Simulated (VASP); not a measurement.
A run of VASP 6.6.1 is set up as follows.

The input INCAR:

```
SYSTEM = Si7HO16
PREC = Accurate
ENCUT = 520
EDIFF = 1E-6
ISMEAR = -1
SIGMA = 0.01
LREAL = .False.
LASPH = .True.
NELM = 200
ALGO = Normal
ISIF = 2
LWAVE = .False.
LCHARG = .False.
ISPIN = 2
MAGMOM = 0 0 0 0 0 0 0 0.01 0.01 0.03 -0.1 0 -0.01 0.02 0.63 0.1 0.64 0.08 0.02 -0.65 -0.01 0 0.01 0
LORBIT = 11
NUPDOWN = 1.0
GGA = PE
NBANDS = 84
GGA_COMPAT = .False.
```

Contents of KPOINTS:

```
regular mesh
0
Gamma
  1 1 1
  0 0 0
```

The input POSCAR:

```
Si7HO16
1.0
    0.0000000000      5.0813926245      7.0944097522
    5.0813926245      0.0000000000      7.0944097522
    5.0813926245      5.0813926245      0.0000000000
Si O H
7 16 1
Direct
    0.2507300733      0.2548009327      0.4507947535
    0.7405523858      0.7549540364      0.9509112876
    0.0659310268      0.6786711702      0.1306106870
    0.5772345960      0.1779970970      0.6222270956
    0.4165215234      0.8353074045      0.3691215490
    0.9206425875      0.3289408854      0.8717177784
   -0.0052780986      0.0014345897      0.3001096574
    0.0823097296      0.2482524297      0.6591348594
    0.5601174648      0.7586992787      0.1494379316
    0.4760785044      0.3450376243      0.7596925659
    0.9774669683      0.8333105995      0.2800642422
    0.4026515380      0.2746991106      0.4971693735
    0.8887800596      0.7706924277      1.0126433778
    0.1951942235      0.8819754677      0.3970204175
    0.7055132849      0.3547279326      0.9117602633
    0.0182764462      0.1452368223      0.0719166491
    0.5337243138      0.6643693136      0.5661392779
    0.3878653924      0.0414646509      0.3646333826
    0.8795748656      0.5400402067      0.8690805027
    0.2561182514      0.6952881870      0.9730352012
    0.7858476002      0.1483969121      0.4545418216
    0.1299242587      0.4498174460      0.2695631602
    0.6339382502      0.9509399515      0.7642794621
    0.5670434280      0.3431407080      0.8109346885
```

Potentials or basis: VASP PAW PBE potentials, release 64 (Si, O, H).

Command:

```bash
$ cat potpaw_PBE.64/Si/POTCAR potpaw_PBE.64/O/POTCAR potpaw_PBE.64/H/POTCAR > POTCAR
$ mpirun -np 1 vasp_gam > vasp.out
```

Problem. Predict the largest force.

Solution. 0.107 eV/Å.

Problem. What does it give for the pressure?

Solution. 0.2 GPa.

Stress tensor (GPa, compression positive):
```
 0.56 -0.07 -0.53
-0.07 -0.03  0.15
-0.53  0.15  0.15
```

Caveat: the k points lie up to 0.98 Å⁻¹ apart, too coarse for converged energies, forces and pressures; the total moment is fixed, so each spin has its own Fermi level and the state may be an excited one.

Run time: the PBE single point behind this (24 atoms in its input) needed 9.9 min of wall time on one MPI rank of Intel Xeon 8481C. The host was shared with other jobs.
